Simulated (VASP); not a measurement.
# CoIrC4N4 (P-43m) in VASP: relaxation of cell and atoms with PBE

Aim: the relaxation of cell and atoms of CoIrC4N4 with PBE.

Program: VASP 6.6.1. These are calculated values, not measurements. Logs are shortened: lines on timing, memory, paths and dates and some standing lists are left out, and cuts for length are marked.

### 1 The cell of the first run

Symmetry: P-43m, No. 215, cubic system. Conventional cell: a = 5.883 Å, b = 5.883 Å, c = 5.883 Å, α = 90.00°, β = 90.00°, γ = 90.00°. Co (site symmetry -43m) has 4 N at 2.01 Å within 2.7 Å. Ir (site symmetry -43m) has 4 C at 1.92 Å within 2.5 Å. Within 1.6 Å of C (site symmetry 3m) lie 1 N at 1.17 Å. N (site symmetry 3m) has 1 C at 1.17 Å within 1.6 Å.

### 2 Relaxation of cell and atoms, PBE, collinear spin, ferrimagnetic start

Input file INCAR:

```
PREC     = Accurate       # precision mode
ENCUT    = 600            # plane-wave cutoff, eV
EDIFF    = 1E-7           # SCF threshold, eV
ISMEAR   = 0              # smearing method
SIGMA    = 0.1            # smearing width, eV
LREAL    = F              # projectors in reciprocal space
LASPH    = T              # aspherical terms in the spheres
NELM     = 200            # most SCF steps
ALGO     = Normal         # electronic algorithm
ISIF     = 3              # what is computed and relaxed
LWAVE    = F              # write WAVECAR
LCHARG   = F              # write CHGCAR
ISPIN    = 2              # spin polarisation
MAGMOM   = -3 1 0 0 0 0 0 0 0 0 # initial moments
LORBIT   = 11             # projections on sites
LMAXMIX  = 4              # l up to which the mixer works
GGA      = PE             # functional
IBRION   = 2              # ionic algorithm
NSW      = 90             # ionic steps
EDIFFG   = -0.04          # ionic threshold
GGA_COMPAT= F            
NELMIN   = 4
```

Input file KPOINTS:

```
regular mesh
0
Gamma
  4 4 4
```

Input file POSCAR:

```
CoIrC4N4
1.0
    5.8826218900      0.0000000000      0.0000000000
    0.0000000000      5.8826218900      0.0000000000
    0.0000000000      0.0000000000      5.8826218900
Co Ir C N
1 1 4 4
Direct
    0.5000000000      0.5000000000      0.5000000000
    0.0000000000      0.0000000000      0.0000000000
    0.1881440800      0.1881440800      0.1881440800
    0.1881440800      0.8118559200      0.8118559200
    0.8118559200      0.1881440800      0.8118559200
    0.8118559200      0.8118559200      0.1881440800
    0.3029738000      0.3029738000      0.3029738000
    0.3029738000      0.6970262000      0.6970262000
    0.6970262000      0.3029738000      0.6970262000
    0.6970262000      0.6970262000      0.3029738000
```

Potentials or basis: VASP PAW PBE potentials, release 64 (Co, Ir, C, N).

Run with:

```sh
> cat potpaw_PBE.64/Co/POTCAR potpaw_PBE.64/Ir/POTCAR potpaw_PBE.64/C/POTCAR potpaw_PBE.64/N/POTCAR > POTCAR
> mpirun -np 1 vasp_std > vasp.out
```

OUTCAR:

```text
PREC = Accurate
   ENCUT = 600
   EDIFF = 1E-7
   ISMEAR = 0
   LREAL = F
   LASPH = T
   NELM = 200
   ISIF = 3
   ISPIN = 2
   LORBIT = 11
   GGA = PE
   IBRION = 2
   NSW = 90
   EDIFFG = -0.04
   NELMIN = 4

 ion  position               nearest neighbor table
   1  0.500  0.500  0.500-   7 2.01   8 2.01   9 2.01  10 2.01
   2  0.000  0.000  0.000-   3 1.92   4 1.92   5 1.92   6 1.92
   3  0.188  0.188  0.188-   7 1.17   2 1.92
   4  0.188  0.812  0.812-   8 1.17   2 1.92
   5  0.812  0.188  0.812-   9 1.17   2 1.92
   6  0.812  0.812  0.188-  10 1.17   2 1.92
   7  0.303  0.303  0.303-   3 1.17   1 2.01
   8  0.303  0.697  0.697-   4 1.17   1 2.01
   9  0.697  0.303  0.697-   5 1.17   1 2.01
  10  0.697  0.697  0.303-   6 1.17   1 2.01

  LATTYP: Found a simple cubic cell.
 ALAT       =     5.8826218900

  Lattice vectors:

 A1 = (   5.8826218900,   0.0000000000,   0.0000000000)
 A2 = (   0.0000000000,   5.8826218900,   0.0000000000)
 A3 = (   0.0000000000,   0.0000000000,   5.8826218900)

Analysis of symmetry for initial positions (statically):
=====================================================================
 Subroutine PRICEL returns:
 Original cell was already a primitive cell.

 Routine SETGRP: Setting up the symmetry group for a
 simple cubic supercell.

 Subroutine GETGRP returns: Found 24 space group operations
 (whereof 24 operations were pure point group operations)
 out of a pool of 48 trial point group operations.

The static configuration has the point symmetry T_d .

Analysis of symmetry for dynamics (positions and initial velocities):
=====================================================================
 Subroutine PRICEL returns:
 Original cell was already a primitive cell.

 Routine SETGRP: Setting up the symmetry group for a
 simple cubic supercell.

 Subroutine GETGRP returns: Found 24 space group operations
 (whereof 24 operations were pure point group operations)
 out of a pool of 48 trial point group operations.

The dynamic configuration has the point symmetry T_d .

Analysis of structural, dynamic, and magnetic symmetry:
=====================================================================
 Subroutine PRICEL returns:
 Original cell was already a primitive cell.

 Routine SETGRP: Setting up the symmetry group for a
 simple cubic supercell.

 Subroutine GETGRP returns: Found 24 space group operations
 (whereof 24 operations were pure point group operations)
 out of a pool of 48 trial point group operations.

The overall configuration has the point symmetry T_d .

 Subroutine INISYM returns: Found 24 space group operations
 (whereof 24 operations are pure point group operations),
 and found     1 'primitive' translations

----------------------------------------------------------------------------------------

                                     Primitive cell

  volume of cell :     203.5695

  direct lattice vectors                    reciprocal lattice vectors
     5.882621890  0.000000000  0.000000000     0.169992228  0.000000000  0.000000000
     0.000000000  5.882621890  0.000000000     0.000000000  0.169992228  0.000000000
     0.000000000  0.000000000  5.882621890     0.000000000  0.000000000  0.169992228

  length of vectors
     5.882621890  5.882621890  5.882621890     0.169992228  0.169992228  0.169992228

  position of ions in fractional coordinates (direct lattice)
     0.500000000  0.500000000  0.500000000
     0.000000000  0.000000000  0.000000000
     0.188144080  0.188144080  0.188144080
     0.188144080  0.811855920  0.811855920
     0.811855920  0.188144080  0.811855920
     0.811855920  0.811855920  0.188144080
     0.302973800  0.302973800  0.302973800
     0.302973800  0.697026200  0.697026200
     0.697026200  0.302973800  0.697026200
     0.697026200  0.697026200  0.302973800

  ion indices of the primitive-cell ions
   primitive index   ion index
                 1           1
                 2           2
                 3           3
                 4           4
                 5           5
                 6           6
                 7           7
                 8           8
                 9           9
                10          10

----------------------------------------------------------------------------------------

 KPOINTS: regular mesh

Automatic generation of k-mesh.
 Grid dimensions read from file:
 generate k-points for:    4    4    4

 Generating k-lattice:

  Cartesian coordinates                     Fractional coordinates (reciprocal lattice)
     0.042498057  0.000000000  0.000000000     0.250000000  0.000000000  0.000000000
     0.000000000  0.042498057  0.000000000     0.000000000  0.250000000  0.000000000
     0.000000000  0.000000000  0.042498057     0.000000000  0.000000000  0.250000000

  Length of vectors
     0.042498057  0.042498057  0.042498057

  Shift w.r.t. Gamma in fractional coordinates (k-lattice)
     0.000000000  0.000000000  0.000000000

 Subroutine IBZKPT returns following result:
 ===========================================

 Found     10 irreducible k-points:

 Following reciprocal coordinates:
            Coordinates               Weight
  0.000000  0.000000  0.000000      1.000000
  0.250000  0.000000  0.000000      6.000000
  0.500000  0.000000  0.000000      3.000000
  0.250000  0.250000  0.000000     12.000000
  0.500000  0.250000  0.000000     12.000000
  0.500000  0.500000  0.000000      3.000000
  0.250000  0.250000  0.250000      8.000000
  0.500000  0.250000  0.250000     12.000000
  0.500000  0.500000  0.250000      6.000000
  0.500000  0.500000  0.500000      1.000000
   k-points           NKPTS =     10   k-points in BZ     NKDIM =     10   number of bands    NBANDS=     34
   number of dos      NEDOS =    301   number of ions     NIONS =     10
   total plane-waves  NPLWV = 110592
   dimension x,y,z NGX =    48 NGY =   48 NGZ =   48
   dimension x,y,z NGXF=    96 NGYF=   96 NGZF=   96
   ions per type =               1   1   4   4
   NGX,Y,Z   is equivalent  to a cutoff of  13.57, 13.57, 13.57 a.u.
   NGXF,Y,Z  is equivalent  to a cutoff of  27.13, 27.13, 27.13 a.u.
 SYSTEM =  unknown system
   PREC   = accura    normal or accurate (medium, high low for compatibility)
   ISTART =      0    job   : 0-new  1-cont  2-samecut
   ICHARG =      2    charge: 1-file 2-atom 10-const
   ISPIN  =      2    spin polarized calculation?
   LNONCOLLINEAR =      F non collinear calculations
   LSORBIT =      F    spin-orbit coupling
   LASPH  =      T    aspherical Exc in radial PAW
   ENCUT  =  600.0 eV  44.10 Ry    6.64 a.u.  11.75 11.75 11.75*2*pi/ulx,y,z
   NELM   =    200;   NELMIN=  4; NELMDL= -5     # of ELM steps
   EDIFF  = 0.1E-06   stopping-criterion for ELM
   LREAL  =      F    real-space projection
   EDIFFG = -.4E-01   stopping-criterion for IOM
   NSW    =     90    number of steps for IOM
   IBRION =      2    ionic relax: 0-MD 1-quasi-New 2-CG
   NFREE  =      1    steps in history (QN), initial steepest desc. (CG)
   ISIF   =      3    stress and relaxation
   ISYM   =      2    0-nonsym 1-usesym 2-fastsym
   POTIM  = 0.5000    time-step for ionic-motion
   TEBEG  =    0.0;   TEEND  =   0.0 temperature during run
   PSTRESS=    0.0 pullay stress
   NELECT =      54.0000    total number of electrons
   NUPDOWN=      -1.0000    fix difference up-down
   EMIN   =  10.00;   EMAX   =-10.00  energy-range for DOS
   EFERMI =   0.00;   METHOD = LEGACY
   ISMEAR =     0;   SIGMA  =   0.10  broadening in eV -4-tet -1-fermi 0-gaus
   EFERMI_NEDOS =   21; number of points for ismear=-14 and -15
   IALGO  =     38    algorithm
   IMIX   =      4    mixing-type and parameters
     AMIX     =   0.40;   BMIX     =  1.00
     AMIX_MAG =   1.60;   BMIX_MAG =  1.00
  volume/ion in A,a.u.               =      20.36       137.38
  Fermi-wavevector in a.u.,A,eV,Ry     =   1.051886  1.987775 15.054345  1.106463
  Thomas-Fermi vector in A             =   2.186946
   LORBIT       =     11    0 simple, 1 ext, 2 COOP (PROOUT), +10 PAW based schemes
   GGA     = PE    functional components
   LHFCALC =     F    Hartree Fock is set to
   AEXX    =    0.0000 exact exchange contribution
   IVDW    =     0    specifies the selected vdW correction
   LEPSILON=     F    determine dielectric tensor
   LRPA    =     F    only Hartree local field effects (RPA)
 conjugate gradient relaxation of ions
 spin polarized calculation
 Gauss-broadening in eV      SIGMA  =   0.10
  energy-cutoff  :      600.00
  volume of cell :      203.57
 maximum number of plane-waves:      6859
 NGX is ok and might be reduce to    48

--------------------------------------- Ionic step        1  -------------------------------------------

 number of electron      54.0000006 magnetization      -0.0360646

 Free energy of the ion-electron system (eV)
  ---------------------------------------------------
  ext. energy  EPLUGINS =         0.00000000
  ---------------------------------------------------
  free energy    TOTEN  =       -80.25850377 eV

  energy without entropy =      -80.25523084  energy(sigma->0) =      -80.25686731

------------------------ aborting loop because EDIFF is reached ----------------------------------------

  FORCE on cell =-STRESS in cart. coord.  units (eV):
  Direction    XX          YY          ZZ          XY          YZ          ZX
  --------------------------------------------------------------------------------------
  -------------------------------------------------------------------------------------
  Total        1.6129306      1.6129306      1.6129306     -0.0000000      0.0000000      0.0000000
  in kB       12.6944372     12.6944372     12.6944372     -0.0000000      0.0000000      0.0000000
  external PRESSURE =      12.6944372 kB  Pullay stress =       0.0000000 kB
[... 113 lines left out ...]
  FREE ENERGIE OF THE ION-ELECTRON SYSTEM (eV)
  ---------------------------------------------------
  free  energy   TOTEN  =       -80.3370738820 eV

  energy  without entropy=      -80.3327052699  energy(sigma->0) =      -80.33488958

[... ionic steps 4 to 9 ...]

--------------------------------------- Ionic step       10  -------------------------------------------

 number of electron      54.0000001 magnetization      -0.0804956

------------------------ aborting loop because EDIFF is reached ----------------------------------------
[... 83 lines left out ...]
--------------------------------------- Ionic step       12  -------------------------------------------

 number of electron      54.0000002 magnetization      -0.0850166

 Free energy of the ion-electron system (eV)
  ---------------------------------------------------
  ext. energy  EPLUGINS =         0.00000000
  ---------------------------------------------------
  free energy    TOTEN  =       -80.66012084 eV

  energy without entropy =      -80.65531412  energy(sigma->0) =      -80.65771748

 E-fermi :  -0.1888     XC(G=0):  -7.5548

 val. band max:       -0.1950006013   @ k =   0.5000   0.0000   0.0000
 cond. band min:      -0.0744102173   @ k =   0.5000   0.5000   0.5000
 fundamental gap:      0.1205903840
 Fermi energy:        -0.1888341120

 spin component 1

 k-point     1 :       0.0000    0.0000    0.0000
  band No.  band energies     occupation
      1     -18.2860      1.00000
      2     -18.1211      1.00000
      3     -18.1211      1.00000
      4     -18.1211      1.00000
      5      -9.5136      1.00000
      6      -8.4136      1.00000
[... 359 lines left out ...]
     33       4.3641      0.00000
     34       4.8057      0.00000
 Fermi energy:        -0.1888341120

 spin component 2

 k-point     1 :       0.0000    0.0000    0.0000
  band No.  band energies     occupation
      1     -18.1878      1.00000
      2     -18.0233      1.00000
      3     -18.0233      1.00000
      4     -18.0233      1.00000
      5      -9.3239      1.00000
      6      -8.2876      1.00000
[... 396 lines left out ...]
  FREE ENERGIE OF THE ION-ELECTRON SYSTEM (eV)
  ---------------------------------------------------
  free  energy   TOTEN  =       -80.6601208374 eV

  energy  without entropy=      -80.6553141166  energy(sigma->0) =      -80.65771748

 reached required accuracy - stopping structural energy minimisation

 total charge

# of ion       s       p       d       tot
------------------------------------------
    1        0.417   0.614   7.157   8.187
    2        0.742   0.930   7.022   8.693
    3        0.935   1.635   0.000   2.570
    4        0.935   1.635   0.000   2.570
    5        0.935   1.635   0.000   2.570
    6        0.935   1.635   0.000   2.570
    7        1.293   2.572   0.000   3.865
    8        1.293   2.572   0.000   3.865
    9        1.293   2.572   0.000   3.865
   10        1.293   2.572   0.000   3.865
--------------------------------------------------
tot         10.072  18.372  14.179  42.623

 magnetization (x)

# of ion       s       p       d       tot
------------------------------------------
    1       -0.008  -0.069  -2.015  -2.092
    2        0.010   0.295   0.850   1.155
    3        0.013  -0.006   0.000   0.007
    4        0.013  -0.006   0.000   0.007
    5        0.013  -0.006   0.000   0.007
    6        0.013  -0.006   0.000   0.007
    7       -0.004   0.087   0.000   0.083
    8       -0.004   0.087   0.000   0.083
    9       -0.004   0.087   0.000   0.083
   10       -0.004   0.087   0.000   0.083
--------------------------------------------------
tot          0.036   0.553  -1.165  -0.576
```

Wall time 16 min (1 thread of Intel Xeon 6975P-C (Granite Rapids), shared host); peak memory 0.51 GiB.

Results:

| Quantity | Value |
| --- | --- |
| Free energy | -80.6601 eV |
| Relaxed volume | 19.42 Å³/atom |
| Relaxed cell | a = 5.791 Å, b = 5.791 Å, c = 5.791 Å, α = 90.00°, β = 90.00°, γ = 90.00° |
| Space group after relaxing (to 0.1 Å) | P-43m (No. 215) |
| Energy gained by relaxing | 40.2 meV/atom |
| Ionic steps | 12 |
| Pressure after relaxing | 0.0 GPa |
| Largest force after relaxing | 0.024 eV/Å |
| Net moment | -0.09 μB per cell |
| Site moments | Co -2.09; Ir +1.16; C +0.01; N +0.08 μB |
| Valence electrons inside the program's atomic spheres | Co 8.19; Ir 8.69; C 2.57; N 3.87 |

Forces in eV/Å, atoms in the order of the input:
```
Co   0.000  0.000  0.000
Ir   0.000  0.000  0.000
C    0.011  0.011  0.011
C    0.011 -0.011 -0.011
C   -0.011  0.011 -0.011
C   -0.011 -0.011  0.011
N    0.014  0.014  0.014
N    0.014 -0.014 -0.014
N   -0.014  0.014 -0.014
N   -0.014 -0.014  0.014
```

Step by step:
```tsv
step	energy change (eV)	largest force (eV/Å)	pressure (GPa)	volume (Å³)
1	0.0000	2.3456	1.27	203.57
2	1.9647	8.0146	-11.99	208.36
3	-0.0786	1.6641	-1.48	204.27
4	-0.3431	0.6120	-2.48	201.99
5	-0.3499	0.5566	-2.57	201.56
6	0.1467	5.8240	6.93	193.41
7	-0.3682	0.3939	-1.26	200.20
8	-0.4005	0.1036	-0.20	194.95
9	-0.4006	0.1291	-0.15	194.69
10	-0.3972	0.4728	0.73	193.69
11	-0.4009	0.0928	0.05	194.47
12	-0.4016	0.0244	0.05	194.17
```

Final structure:
```yaml
crystal:
  lattice:
    - [5.79068, 0.00000, 0.00000]
    - [0.00000, 5.79068, 0.00000]
    - [0.00000, 0.00000, 5.79068]
  atoms:
    - { symbol: Co, position: [0.50000, 0.50000, 0.50000] }
    - { symbol: Ir, position: [0.00000, 0.00000, 0.00000] }
    - { symbol: C, position: [0.19452, 0.19452, 0.19452] }
    - { symbol: C, position: [0.19452, 0.80548, 0.80548] }
    - { symbol: C, position: [0.80548, 0.19452, 0.80548] }
    - { symbol: C, position: [0.80548, 0.80548, 0.19452] }
    - { symbol: N, position: [0.31253, 0.31253, 0.31253] }
    - { symbol: N, position: [0.31253, 0.68747, 0.68747] }
    - { symbol: N, position: [0.68747, 0.31253, 0.68747] }
    - { symbol: N, position: [0.68747, 0.68747, 0.31253] }
```

Levels at points of the mesh, in eV from the Fermi level:
Spin up:
| k point | band 24 | band 25 | band 26 | band 27 | band 28 | band 29 | band 30 | band 31 |
| --- | --- | --- | --- | --- | --- | --- | --- | --- |
| (0.00, 0.00, 0.00) | -0.93 | -0.93 | -0.62 | -0.62 | 0.74 | 0.75 | 0.75 | 4.65 |
| (0.50, 0.00, 0.00) | -0.94 | -0.79 | -0.79 | -0.01 | 0.82 | 0.94 | 0.94 | 4.23 |
| (0.50, 0.50, 0.00) | -0.92 | -0.66 | -0.66 | -0.01 | 0.80 | 0.87 | 0.87 | 4.36 |
| (0.50, 0.50, 0.50) | -0.70 | -0.70 | -0.54 | -0.54 | 0.73 | 0.73 | 0.73 | 4.55 |
Spin down:
```
           k point  band 24  band 25  band 26  band 27  band 28  band 29  band 30  band 31
(0.00, 0.00, 0.00)    -1.63    -1.63    -1.24    -1.24    -0.05    -0.05    -0.05     4.84
(0.50, 0.00, 0.00)    -1.87    -1.78    -1.78    -1.13     0.30     0.43     0.43     4.18
(0.50, 0.50, 0.00)    -1.82    -1.74    -1.74    -1.14     0.35     0.43     0.43     4.30
(0.50, 0.50, 0.50)    -1.62    -1.62    -1.13    -1.13     0.11     0.11     0.11     4.74
```

Caveat: spin-orbit coupling is left out, which moves the levels of the heavy elements.
